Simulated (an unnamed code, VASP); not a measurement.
**Two plane-wave programs on Al5Cu**

The input INCAR:

```
SYSTEM = Al5Cu
  PREC = Accurate
  ENCUT = 520
  EDIFF = 1E-7
  ISMEAR = 0
  SIGMA = 0.1
  LREAL = .FALSE.
  LASPH = .TRUE.
  NELM = 60
  ALGO = Normal
  ISIF = 2
  LWAVE = .FALSE.
  LCHARG = .FALSE.
  GGA = PE
  NBANDS = 22
```

File KPOINTS:

```
Automatic mesh
0
G
  8 8 2
  0 0 0
```

Contents of POSCAR:

```
Al5Cu
1.0
    2.4952040051     -1.3961923342      0.0000000000
    2.4952040051      1.3961923342      0.0000000000
   -1.9970323259      0.0000000000     13.4750205835
Al Cu
5 1
Direct
    0.3142737156      0.3142737156      0.6494869839
    0.4019053773      0.4019053773      0.0023589466
    0.1970094869      0.1970094869      0.3486679813
    0.7008487919      0.7008487919      0.8245503874
    0.7947591169      0.7947591169      0.1762989229
    0.5907445329      0.5907445329      0.4986367778
```

Input for the unnamed code:

```yaml
crystal:
  lattice:
    - [2.4952040051, -1.3961923342, 0.0]
    - [2.4952040051, 1.3961923342, 0.0]
    - [-1.9970323259, 0.0, 13.4750205835]
  atoms:
    - { symbol: Al, position: [0.3142737156, 0.3142737156, 0.6494869839] }
    - { symbol: Al, position: [0.4019053773, 0.4019053773, 0.0023589466] }
    - { symbol: Al, position: [0.1970094869, 0.1970094869, 0.3486679813] }
    - { symbol: Al, position: [0.7008487919, 0.7008487919, 0.8245503874] }
    - { symbol: Al, position: [0.7947591169, 0.7947591169, 0.1762989229] }
    - { symbol: Cu, position: [0.5907445329, 0.5907445329, 0.4986367778] }
basis:
  ecutwfc: 420
kpoints:
  mp_grid: { grid: [8, 8, 2] }
hamiltonian:
  xc: pbe
scf:
  occupations: { method: gaussian, width: 0.1 }
  lower_state_search: "off"
output:
  forces: true
  stress: true
  eigenvalues: true
```

Change from the starting cell: the structure that the rattled cell fell into.

Alike in both runs: task single point; functional PBE; k mesh 8 × 8 × 2; occupations gaussian, width 0.1 eV; no spin polarisation.

|  | VASP | unnamed code |
| --- | --- | --- |
| version | VASP 6.6.1 | unnamed code |
| potentials or method | VASP PAW PBE potentials, release 64 (Al, Cu), cutoff 520 eV | scalar-relativistic, plane waves, PAW |
| valence electrons in the cell | 26 | 34 |

VASP gave:

| Item | Value |
| --- | --- |
| gap on the k mesh at the Fermi level (eV) | none |
| pressure (GPa) | 0.1 |
| traceless stress, the component that is largest in VASP (GPa) | -0.41 |
| rms of the force components (eV/Å) | 0.021 |

Which values does the unnamed code return?

gap on the k mesh at the Fermi level (eV): none; pressure (GPa): 0.0; traceless stress, the component that is largest in VASP (GPa): -0.39; rms of the force components (eV/Å): 0.020.

Atom by atom the forces differ by 0.006 eV/Å (rms over components). A gap of «none» marks a metal or a gap that the smearing closes. The functional is the same, so the differences come from potentials, cutoffs and numerics. VASP's potentials hold 26 valence electrons a cell and the unnamed code's 34, so a difference there can come from the potentials and not from the codes.

Cost of the runs:

- unnamed code: 2.2 s of wall time on 4 threads of an Arm Neoverse V2, started by `dft run input.yaml --threads 4 --pin off --max-ram 8192MiB --backend cpu --events-out ev --progress --plain --runs-dir out`.

Each run was timed once on a shared host, so it is rough. A time includes anything else that the run computed. The unnamed code was a development build. These times show the scale of the cost.
